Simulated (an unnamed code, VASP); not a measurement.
# One calculation of Fe, two programs

The input INCAR:

```
SYSTEM = Fe
PREC     = Accurate       ! precision mode
ENCUT    = 600            ! plane-wave cutoff, eV
EDIFF    = 1E-7           ! SCF threshold, eV
ISMEAR   = 0              ! smearing method
SIGMA    = 0.1            ! smearing width, eV
LREAL    = .FALSE.        ! projectors in reciprocal space
LASPH    = .TRUE.         ! aspherical terms in the spheres
NELM     = 150            ! most SCF steps
ALGO     = Normal         ! electronic algorithm
ISIF     = 3              ! what is computed and relaxed
LWAVE    = .FALSE.        ! write WAVECAR
LCHARG   = .FALSE.        ! write CHGCAR
ISPIN    = 2              ! spin polarisation
MAGMOM   = 2.81 2.81      ! initial moments
LORBIT   = 11             ! projections on sites
LMAXMIX  = 4              ! l up to which the mixer works
GGA      = PS             ! functional
IBRION   = 2              ! ionic algorithm
NSW      = 100            ! ionic steps
EDIFFG   = -0.05          ! ionic threshold
```

The input KPOINTS:

```
Automatic mesh
0
G
  10 8 6
  0 0 0
```

POSCAR

```
Fe
1.0
    2.4153734936      0.0000000000      0.0000000000
    1.2012560615      2.3586740141      0.0000000000
    0.0072576999     -0.0001609533      4.2730867543
Fe
2
Direct
    0.8630046300      0.7705153400      0.7500009000
    0.1369953700      0.2294846600      0.2499990900
```

Input for the unnamed code:

```yaml
crystal:
  lattice:
    - [2.4153734936, 0.0, 0.0]
    - [1.2012560615, 2.3586740141, 0.0]
    - [0.0072576999, -0.0001609533, 4.2730867543]
  atoms:
    - { symbol: Fe, position: [0.86300463, 0.77051534, 0.7500009], spin: 2.81 }
    - { symbol: Fe, position: [0.13699537, 0.22948466, 0.24999909], spin: 2.81 }
basis:
  ecutwfc: 420
kpoints:
  mp_grid: { grid: [10, 8, 6] }
hamiltonian:
  xc: pbesol
scf:
  occupations: { method: gaussian, width: 0.1 }
output:
  forces: true
  stress: true
  eigenvalues: true
  populations: true
magnetization:
  spin_polarized: true
relax:
  adjacent_minimum: "off"
  f_tol: 0.05
  max_steps: 80
  cell: { stress_tol: 0.5 }
```

Alike in both runs: task relaxation of cell and atoms; functional PBEsol; k mesh 10 × 8 × 6; occupations gaussian, width 0.1 eV; collinear spin.

```csv
,VASP,unnamed code
version,VASP 6.6.1,unnamed code
potentials or method,"VASP PAW PBE potentials, release 64 (Fe), cutoff 600 eV","scalar-relativistic, plane waves, PAW"
valence electrons in the cell,16,32
```

|  | VASP | unnamed code | unnamed code less VASP |
| --- | --- | --- | --- |
| gap on the k mesh at the Fermi level, each at its own relaxed structure (eV) | none | none | - |
| net moment per atom (μB) | 2.07 | 2.06 | -0.009 |
| size of the moment on the site where the two differ most (μB) | 2.06 | 2.09 | +0.038 |
| relaxed volume (Å³/atom) | 10.80 | 10.81 | +0.004 |
| relaxed cell length with the largest relative difference (Å) | 3.932 | 3.935 | +0.0028 |

VASP's potentials were made for PBE, not for PBEsol. Site moments also hang on the region over which each program counts them. A gap of «none» marks a metal or a gap that the smearing closes. VASP's potentials hold 16 valence electrons a cell and the unnamed code's 32, so a difference there can come from the potentials and not from the codes.
